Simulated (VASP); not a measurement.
# PtS2 in VASP: single point with PBE+D3(BJ)

Aim: the single point of PtS2 with PBE+D3(BJ).

Everything below comes from runs of VASP 6.6.1. Logs are shortened: lines on timing, memory, paths and dates and some standing lists are left out, and cuts for length are marked.

## 1. The cell of the first run

The cell holds a slab with vacuum, 6 atoms: a = 3.542 Å, b = 3.542 Å, c = 22.467 Å, α = 90.00°, β = 90.00°, γ = 120.00°.

## 2. Single point, PBE+D3(BJ) (layers slid over each other)

INCAR

```
  ALGO = Normal
  DIPOL = 0.5 0.5 0.390
  EDIFF = 1E-6
  ENCUT = 520
  GGA = PE
  IDIPOL = 3
  ISIF = 2
  ISMEAR = 0
  IVDW = 12
  LASPH = True
  LCHARG = False
  LDIPOL = True
  LREAL = False
  LWAVE = False
  NBANDS = 31
  NELM = 80
  PREC = Accurate
  SIGMA = 0.05
```

KPOINTS

```
k-points
0
Gamma
  9 9 1
```

POSCAR

```
PtS2
1.0
    3.5415278079      0.0000000000      0.0000000000
   -1.7707639039      3.0670530498      0.0000000000
    0.0000000000      0.0000000000     22.4670615492
S Pt
4 2
Direct
    0.6666666667      0.3333333333      0.2002932155
    0.3333333333      0.6666666667      0.3108341854
    0.5000000000      1.3333333333      0.4683981816
    0.8333333333      1.0000000000      0.5789391515
    0.0000000000      0.0000000000      0.2555637004
    1.1666666667      1.6666666667      0.5236686665
```

Potentials or basis: VASP PAW PBE potentials, release 64 (S, Pt).

Run with:

```
cat potpaw_PBE.64/S/POTCAR potpaw_PBE.64/Pt/POTCAR > POTCAR
mpirun -np 1 vasp_std > vasp.out
```

OUTCAR:

```text
EDIFF = 1E-6
   ENCUT = 520
   GGA = PE
   ISIF = 2
   ISMEAR = 0
   IVDW = 12
   LASPH = True
   LREAL = False
   NELM = 80
   PREC = Accurate
 IVDW          = 12

 ion  position               nearest neighbor table
   1  0.667  0.333  0.200-   5 2.39   5 2.39   5 2.39
   2  0.333  0.667  0.311-   5 2.39   5 2.39   5 2.39
   3  0.500  0.333  0.468-   6 2.39   6 2.39   6 2.39
   4  0.833  0.000  0.579-   6 2.39   6 2.39   6 2.39
   5  0.000  0.000  0.256-   1 2.39   1 2.39   1 2.39   2 2.39   2 2.39   2 2.39
   6  0.167  0.667  0.524-   3 2.39   3 2.39   3 2.39   4 2.39   4 2.39   4 2.39

  LATTYP: Found a hexagonal cell.
 ALAT       =     3.5415278079
 C/A-ratio  =     6.3438896340

  Lattice vectors:

 A1 = (   3.5415278079,   0.0000000000,   0.0000000000)
 A2 = (  -1.7707639039,   3.0670530498,   0.0000000000)
 A3 = (   0.0000000000,   0.0000000000,  22.4670615492)

Analysis of symmetry for initial positions (statically):
=====================================================================
 Subroutine PRICEL returns:
 Original cell was already a primitive cell.

 Routine SETGRP: Setting up the symmetry group for a
 hexagonal supercell.

 Subroutine GETGRP returns: Found  1 space group operations
 (whereof  1 operations were pure point group operations)
 out of a pool of 24 trial point group operations.

The static configuration has the point symmetry C_1 .

Analysis of symmetry for dynamics (positions and initial velocities):
=====================================================================
 Subroutine PRICEL returns:
 Original cell was already a primitive cell.

 Routine SETGRP: Setting up the symmetry group for a
 hexagonal supercell.

 Subroutine GETGRP returns: Found  1 space group operations
 (whereof  1 operations were pure point group operations)
 out of a pool of 24 trial point group operations.

The dynamic configuration has the point symmetry C_1 .

 Subroutine INISYM returns: Found  1 space group operations
 (whereof  1 operations are pure point group operations),
 and found     1 'primitive' translations

----------------------------------------------------------------------------------------

                                     Primitive cell

  volume of cell :     244.0384

  direct lattice vectors                    reciprocal lattice vectors
     3.541527808  0.000000000  0.000000000     0.282364012  0.163022938  0.000000000
    -1.770763904  3.067053050  0.000000000     0.000000000  0.326045877  0.000000000
     0.000000000  0.000000000 22.467061549     0.000000000  0.000000000  0.044509603

  length of vectors
     3.541527808  3.541527808 22.467061549     0.326045877  0.326045877  0.044509603
[... 103 lines left out ...]
   EFERMI =   0.00;   METHOD = LEGACY
   ISMEAR =     0;   SIGMA  =   0.05  broadening in eV -4-tet -1-fermi 0-gaus
   EFERMI_NEDOS =   21; number of points for ismear=-14 and -15
   IALGO  =     38    algorithm
   IMIX   =      4    mixing-type and parameters
     AMIX     =   0.40;   BMIX     =  1.00
     AMIX_MAG =   1.60;   BMIX_MAG =  1.00
  volume/ion in A,a.u.               =      40.67       274.48
  Fermi-wavevector in a.u.,A,eV,Ry     =   0.924854  1.747720 11.637800  0.855354
  Thomas-Fermi vector in A             =   2.050645
   LORBIT       =      0    0 simple, 1 ext, 2 COOP (PROOUT), +10 PAW based schemes
   GGA     = PE    functional components
   LHFCALC =     F    Hartree Fock is set to
   AEXX    =    0.0000 exact exchange contribution
   IVDW    =    12    specifies the selected vdW correction
   LEPSILON=     F    determine dielectric tensor
   LRPA    =     F    only Hartree local field effects (RPA)
 non-spin polarized calculation
 Gauss-broadening in eV      SIGMA  =   0.05
  energy-cutoff  :      520.00
  volume of cell :      244.04
 maximum number of plane-waves:      6671
   NGX = 13   NGY = 13   NGZ = 83

 dipolmoment           0.000000      0.000000      0.000000 electrons x Angstroem

 number of electron      44.0000000 magnetization

 dipolmoment           0.000000      0.000000     -0.001140 electrons x Angstroem

 Free energy of the ion-electron system (eV)
  ---------------------------------------------------
  ext. energy  EPLUGINS =         0.00000000
  ---------------------------------------------------
  free energy    TOTEN  =       -30.90541477 eV

  energy without entropy =      -30.90541477  energy(sigma->0) =      -30.90541477

 E-fermi :  -0.4045     XC(G=0):  -5.4711

 val. band max:       -0.6462473885   @ k =   0.1111   0.1111   0.0000
 cond. band min:       0.8560576607   @ k =   0.2222   0.0000   0.0000
 fundamental gap:      1.5023050492
 Fermi energy:        -0.4044667865

 k-point     1 :       0.0000    0.0000    0.0000
  band No.  band energies     occupation
      1     -14.9069      2.00000
      2     -14.8698      2.00000
      3     -12.7290      2.00000
      4     -12.6482      2.00000
      5      -6.3978      2.00000
      6      -6.3973      2.00000
[... 805 lines left out ...]
     30       6.9106      0.00000
     31       7.3293      0.00000

 [... further k-points ...]

------------------------ aborting loop because EDIFF is reached ----------------------------------------

 vacuum level on the upper side and lower side of the slab       (xc-potential included)        -0.216        -0.205

 Edisp (eV)   -1.87526

 E8    (eV) :    -0.7775

  FORCE on cell =-STRESS in cart. coord.  units (eV):
  Direction    XX          YY          ZZ          XY          YZ          ZX
  --------------------------------------------------------------------------------------
  -------------------------------------------------------------------------------------
  Total      -0.49468    -0.48736    -0.87786    -0.02660    -0.03324     0.05350
  in kB      -3.24773    -3.19968    -5.76337    -0.17461    -0.21823     0.35127
  external pressure =       -4.07 kB  Pullay stress =        0.00 kB

 VOLUME and BASIS-vectors are now :
 -----------------------------------------------------------------------------
  energy-cutoff  :      520.00
  volume of cell :      244.04
      direct lattice vectors                 reciprocal lattice vectors
     3.541527808  0.000000000  0.000000000     0.282364012  0.163022938  0.000000000
    -1.770763904  3.067053050  0.000000000     0.000000000  0.326045877  0.000000000
     0.000000000  0.000000000 22.467061549     0.000000000  0.000000000  0.044509603

 POSITION                                       TOTAL-FORCE (eV/Angst)
 -----------------------------------------------------------------------------------
      1.77076      1.02235      4.50000        -0.007378      0.002240      0.040926
     -0.00000      2.04470      6.98353        -0.016594      0.008148      0.016070
      1.18051      1.02235     10.52353         0.010777     -0.008909     -0.020195
      2.95127      0.00000     13.00706         0.001602     -0.003198     -0.042571
      0.00000      0.00000      5.74177         0.011206     -0.002448      0.069721
     -0.59025      2.04470     11.76530         0.000387      0.004167     -0.063951
 -----------------------------------------------------------------------------------
    total drift:                               -0.000117      0.000014      0.000036

  FREE ENERGIE OF THE ION-ELECTRON SYSTEM (eV)
  ---------------------------------------------------
  free  energy   TOTEN  =       -32.7806772348 eV

  energy  without entropy=      -32.7806772348  energy(sigma->0) =      -32.78067723

 vacuum level on the upper side and lower side of the slab         5.283         5.295
```

stdout:

```text
POSCAR found type information on POSCAR S Pt
 POSCAR found :  2 types and       6 ions
 scaLAPACK will be used
 LDA part: xc-table for (Slater+PW92), standard interpolation
 POSCAR, INCAR and KPOINTS ok, starting setup
 FFT: planning ... GRIDC
 FFT: planning ... GRID_SOFT
 FFT: planning ... GRID
 WAVECAR not read
 entering main loop
```

It took 7.1 min on 1 thread of Intel Xeon Platinum 8259CL at 2.50GHz (Skylake/Cascade Lake), shared host; peak memory 0.5 GiB.

What came out:

```
Free energy                : -32.7807 eV
Largest force              : 0.071 eV/Å
Band gap on the k mesh     : 1.50 eV (least direct gap 1.60 eV)
Dispersion energy per atom : -0.313 eV
```

Forces on the atoms (eV/Å):
```
S   -0.007  0.002  0.041
S   -0.017  0.008  0.016
S    0.011 -0.009 -0.020
S    0.002 -0.003 -0.043
Pt   0.011 -0.002  0.070
Pt   0.000  0.004 -0.064
```

Levels at points of the mesh, in eV from the valence-band top:
```
           k point  band 19  band 20  band 21  band 22  band 23  band 24  band 25  band 26
(0.00, 0.00, 0.00)    -0.46    -0.45    -0.43    -0.42     3.00     3.02     3.04     3.07
```

Caveat: the cell differs from its parent crystal (layers slid over each other); spin-orbit coupling is left out, which moves the levels of the heavy elements.
